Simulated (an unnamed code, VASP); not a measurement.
## One calculation of Sb, two programs

File INCAR:

```
AGGAC = 1.0 ; AGGAX = 1.0
ALDAC = 0.0 ; ALDAX = 1.0
ALGO = Normal ; EDIFF = 1E-7
EDIFFG = -0.01 ; ENCUT = 500
GGA = B5 ; GGA_COMPAT = False
IBRION = 2 ; ISIF = 3
ISMEAR = -1 ; LASPH = True
LCHARG = False ; LREAL = False
LWAVE = False ; NELM = 120
NELMIN = 4 ; NSW = 80
PREC = Accurate ; SIGMA = 0.1
```

The input KPOINTS:

```
k-points
0
Gamma
  12 12 12
```

Contents of POSCAR:

```
Sb
1.0
   -1.8941349331      1.8941349331      1.8941349331
    1.8941349331     -1.8941349331      1.8941349331
    1.8941349331      1.8941349331     -1.8941349331
Sb
1
Direct
    0.0000000000      0.0000000000      0.0000000000
```

Input for the unnamed code:

```yaml
crystal:
  lattice:
    - [-1.8941349331, 1.8941349331, 1.8941349331]
    - [1.8941349331, -1.8941349331, 1.8941349331]
    - [1.8941349331, 1.8941349331, -1.8941349331]
  atoms:
    - { symbol: Sb, position: [0.0, 0.0, 0.0] }
hamiltonian:
  xc: blyp
  pseudopotentials:
    kind: paw
    paw:
      Sb: "pseudopotentials/Sb.paw"
basis:
  ecutwfc: 420
  fft_grid_basis: typed
kpoints:
  mp_grid: { grid: [12, 12, 12], shift: [0, 0, 0] }
magnetization:
  spin_polarized: false
scf:
  occupations: { method: fermi_dirac, width: 0.1 }
relax:
  max_steps: 60
  f_tol: 0.01
  cell: {}
```

Alike in both runs: task relaxation of cell and atoms; functional BLYP; k mesh 12 × 12 × 12; occupations fermi-dirac, width 0.1 eV; no spin polarisation.

```csv
,VASP,unnamed code
version,VASP 6.6.1,unnamed code
potentials or method,"VASP PAW PBE potentials, release 64 (Sb)","plane waves (420 eV) with PAW, scalar-relativistic"
plane-wave cutoff (eV),500,420
valence electrons in the cell,5,15
```

```csv
,VASP,unnamed code,unnamed code less VASP
relaxed volume (Å³/atom),30.02,29.94,-0.071
relaxed length of the cell vector where the two differ most in proportion (Å),3.391,3.388,-0.0027
```

VASP's potentials were made for PBE, not for BLYP. VASP's potentials hold 5 valence electrons a cell and the unnamed code's 15, so a difference there can come from the potentials and not from the codes.

Neither program's run includes spin-orbit coupling.
